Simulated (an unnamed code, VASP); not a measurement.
WS2 in VASP and in the unnamed code

```
CELL_PARAMETERS angstrom
3.16971 0.00000 0.00000
-1.58486 2.74505 0.00000
0.00000 0.00000 16.92633
ATOMIC_POSITIONS crystal
W 0.33333 0.66667 0.00000
S 0.66667 0.33333 0.90768
S 0.66667 0.33333 0.09232
```

Alike in both runs: task single point; functional PBE-based screened hybrid with a share of 0.1 of exact exchange and HFSCREEN = 0.5; k mesh 6 × 6 × 1; no spin polarisation.

|  | VASP | unnamed code |
| --- | --- | --- |
| version | VASP 6.6.1 | unnamed code |
| potentials or method | VASP PAW PBE potentials, release 64 (W_sv, S) | plane waves |
| plane-wave cutoff (eV) | 520 | 420 |
| occupations | gaussian, width 0.01 eV | fixed |
| valence electrons in the cell | 26 | 26 |

```csv
,VASP,unnamed code,unnamed code less VASP
gap on the k mesh at the Fermi level (eV),1.92,1.92,-0.001
rms of the force components (eV/Å),0.064,0.072,+0.0088
```

VASP's potentials were made for PBE, not for PBE-based screened hybrid. Atom by atom the forces differ by 0.009 eV/Å (rms over components). The unnamed code's warnings: stress exchange threshold loose, stress scf threshold loose.

Neither program's run includes spin-orbit coupling.

How long it took:

|  | VASP | unnamed code |
| --- | --- | --- |
| wall time | not given | 22 s |
| run on | 1 core | 4 threads |
| processor | AMD EPYC 7571 | Arm Neoverse N1 |
| launch command | `mpirun -np 1 vasp_std > vasp.out` | `dft run input.yaml --threads 4 --pin off --max-ram 4608MiB --backend cpu --events-out ev --progress --plain --runs-dir out` |

Each time is that of a single run on a shared host, so it is rough. A time includes anything else that the run computed. The unnamed code was a development build.
